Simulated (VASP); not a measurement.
# Na3AlO3: relaxation of cell and atoms with PBE

Na3AlO3:

```xyz
7
Lattice="4.7818 0.0000 0.0000 0.0000 4.7818 0.0000 0.0000 0.0000 4.7818" Properties=species:S:1:pos:R:3 pbc="T T T"
Na    0.0000    2.3909    2.3909
Na    2.3909    0.0000    2.3909
Na    2.3909    2.3909    0.0000
Al    0.0000    0.0000    0.0000
O     2.3909    0.0000    0.0000
O     0.0000    2.3909    0.0000
O     0.0000    0.0000    2.3909
```

The cell was generated, and may not be a known phase.

```yaml
Program: VASP 6.6.1
Task: relaxation of cell and atoms
Functional: PBE
Potentials_or_basis: VASP PAW PBE potentials, release 64 (Na_pv, Al, O)
Cutoff: 600 eV
k_mesh: 3 × 3 × 3
Occupations: gaussian, width 0.15 eV
Spin: no spin polarisation
Dipole_correction: no
Further_INCAR_settings: ALGO = Normal; EDIFF = 1e-07; IBRION = 2; EDIFFG = -0.08; NSW = 36; ISIF = 3
```

```yaml
Relaxed_volume: 11.68 Å³/atom
Relaxed_cell: a = 4.341 Å, b = 4.341 Å, c = 4.341 Å, α = 90.00°, β = 90.00°, γ = 90.00°
Space_group_after_relaxing_to_0.1_Å: Pm-3m (No. 221)
Energy_gained_by_relaxing: 229.0 meV/atom
Ionic_steps: 4
Pressure_after_relaxing: 0.2 GPa
Band_gap_on_the_k_mesh: 1.78 eV (least direct gap 1.90 eV)
```

Step by step:
| step | energy change (eV) | largest force (eV/Å) | pressure (GPa) | volume (Å³) |
| --- | --- | --- | --- | --- |
| 1 | 0.0000 | 0.0000 | -13.93 | 109.34 |
| 2 | -1.4356 | 0.0000 | -6.79 | 89.22 |
| 3 | -1.5992 | 0.0000 | -1.18 | 82.95 |
| 4 | -1.6029 | 0.0000 | 0.19 | 81.78 |

Final structure:
```yaml
crystal:
  lattice:
    - [4.34062, 0.00000, 0.00000]
    - [0.00000, 4.34062, 0.00000]
    - [0.00000, 0.00000, 4.34062]
  atoms:
    - { symbol: Na, position: [0.00000, 0.50000, 0.50000] }
    - { symbol: Na, position: [0.50000, 0.00000, 0.50000] }
    - { symbol: Na, position: [0.50000, 0.50000, 0.00000] }
    - { symbol: Al, position: [0.00000, 0.00000, 0.00000] }
    - { symbol: O, position: [0.50000, 0.00000, 0.00000] }
    - { symbol: O, position: [0.00000, 0.50000, 0.00000] }
    - { symbol: O, position: [0.00000, 0.00000, 0.50000] }
```

Levels at points of the mesh, in eV from the valence-band top:
```
           k point  band 19  band 20  band 21  band 22  band 23  band 24
(0.00, 0.00, 0.00)    -0.13    -0.13    -0.13     1.78     3.88     9.77
```

Run time: 70 s on 1 thread of Intel Xeon 8481C, with other jobs on the host, peak memory 0.24 GiB.

Caveat: the k points lie up to 0.48 Å⁻¹ apart in the final cell; the volume moved by over 15 % at a fixed basis, so the end points are rough; an odd mesh through Γ misses points on the zone boundary, where band edges can lie.
